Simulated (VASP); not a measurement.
**SbP: single point with PBE+D3(BJ)**

The system is SbP, a slab with vacuum.

```
P Sb
1.0
     3.41900    0.00000    0.00000
    -1.70950    2.96094    0.00000
     0.00000    0.00000   28.00000
P Sb
1 1
Direct
  0.33333 0.66667 0.53312
  0.66667 0.33333 0.46687
```

```
Program             : VASP 6.6.1
Task                : single point
Functional          : PBE
Dispersion          : D3(BJ)
Potentials or basis : VASP PAW PBE potentials, release 64 (P, Sb)
Cutoff              : 400 eV
k mesh              : 9 × 9 × 1
Occupations         : gaussian, width 0.02 eV
Spin                : no spin polarisation
```

```json
{"Largest force": "2.449 eV/Å", "Band gap on the k mesh": "zero (bands 5 and 6 overlap by 1.44 eV)", "Dispersion energy per atom": "-0.253 eV"}
```

Forces on the atoms (eV/Å):
```
P    0.000  0.000 -2.449
Sb   0.000  0.000  2.449
```

Levels at points of the mesh, in eV from the Fermi level:
| k point | band 3 | band 4 | band 5 | band 6 | band 7 | band 8 |
| --- | --- | --- | --- | --- | --- | --- |
| (0.00, 0.00, 0.00) | -3.06 | 0.88 | 0.88 | 1.96 | 3.48 | 3.92 |

Wall time 110 s on 1 thread of Intel(R) Xeon(R) Processor (Emerald Rapids), on a shared host, peak memory 0.32 GiB.

Caveat: spin-orbit coupling is left out, which moves the levels of the heavy elements.
